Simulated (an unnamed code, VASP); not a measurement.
**CoO in VASP and in the unnamed code**

The input INCAR:

```
SYSTEM = CoO
ALGO = Normal
EDIFF = 1E-6
ENCUT = 700
GGA_COMPAT = .FALSE.
ISIF = 2
ISMEAR = 0
ISPIN = 2
LASPH = .TRUE.
LCHARG = .FALSE.
LMAXMIX = 4
LORBIT = 11
LREAL = .FALSE.
LWAVE = .FALSE.
MAGMOM = 2.7 0
NBANDS = 22
NELM = 200
PREC = Accurate
SIGMA = 0.05
```

File KPOINTS:

```
k-points
0
G
  12 12 12
  0 0 0
```

File POSCAR:

```
CoO
1.0
    0.0000000000      2.1315016559      2.1315016559
    2.1315016559      0.0000000000      2.1315016559
    2.1315016559      2.1315016559      0.0000000000
Co O
1 1
Direct
    0.0000000000      0.0000000000      0.0000000000
    0.5000000000      0.5000000000      0.5000000000
```

Input for the unnamed code:

```yaml
crystal:
  lattice:
    - [0.0, 2.1315016559, 2.1315016559]
    - [2.1315016559, 0.0, 2.1315016559]
    - [2.1315016559, 2.1315016559, 0.0]
  atoms:
    - { symbol: Co, position: [0.0, 0.0, 0.0], spin: 2.7 }
    - { symbol: O, position: [0.5, 0.5, 0.5] }
basis:
  ecutwfc: 420
  ecutrho_ratio: 4
kpoints:
  mp_grid: { grid: [12, 12, 12] }
  band_path:
    path:
      - [[0.0, 0.0, 0.0], [0.5, 0.0, 0.5], [0.625, 0.25, 0.625]]
      - [[0.375, 0.375, 0.75], [0.0, 0.0, 0.0], [0.5, 0.5, 0.5], [0.5, 0.25, 0.75], [0.5, 0.0, 0.5]]
    npoints: 6
hamiltonian:
  xc: lda
scf:
  occupations: { method: gaussian, width: 0.05 }
  lower_state_search: "off"
output:
  forces: true
  stress: true
  eigenvalues: true
  populations: true
  eigenstates:
    nscf_kmesh: { grid: [12, 12, 12] }
    top_band: c28
    exchange_couplings: { magnetic: [{ site: 0 }] }
    magnetocrystalline_anisotropy: {}
magnetization:
  spin_polarized: true
checkpoint:
  read: start.run
  write: ck
  compress: false
  write_wavefunctions: false
  write_every: 100000
```

Alike in both runs: task single point; functional LDA; k mesh 12 × 12 × 12; occupations gaussian, width 0.05 eV; collinear spin.

|  | VASP | unnamed code |
| --- | --- | --- |
| version | VASP 6.6.1 | unnamed code |
| potentials or method | VASP PAW LDA potentials, release 64 (Co_sv, O) | scalar-relativistic, plane waves, PAW |
| plane-wave cutoff (eV) | 700 | 420 |
| valence electrons in the cell | 23 | 23 |

The unnamed code gave:

| Item | Value |
| --- | --- |
| gap on the k mesh at the Fermi level (eV) | none |
| pressure (GPa) | -19.0 |
| net moment per atom (μB) | 1.46 |
| size of the moment on the site where the two differ most (μB) | 2.45 |

Question: Estimate VASP's values.

Answer: gap on the k mesh at the Fermi level (eV): none; pressure (GPa): -21.0; net moment per atom (μB): 1.40; size of the moment on the site where the two differ most (μB): 2.39.

LDA's correlation is that of Perdew and Zunger in VASP and of Perdew and Wang (1992) in the unnamed code. Site moments also hang on the region over which each program counts them. A gap of «none» marks a metal or a gap that the smearing closes. The unnamed code's warnings: stability check not made.

Cost of the runs:

- unnamed code: 41 s of wall time on 4 threads of an Arm Neoverse V2, started by `dft run input.yaml --threads 4 --pin off --max-ram 9216MiB --backend cpu --events-out ev --progress --plain --runs-dir out`.

Each run was timed once on a shared host, so it is rough. A time includes anything else that the run computed. The unnamed code was a development build. These times show the scale of the cost.
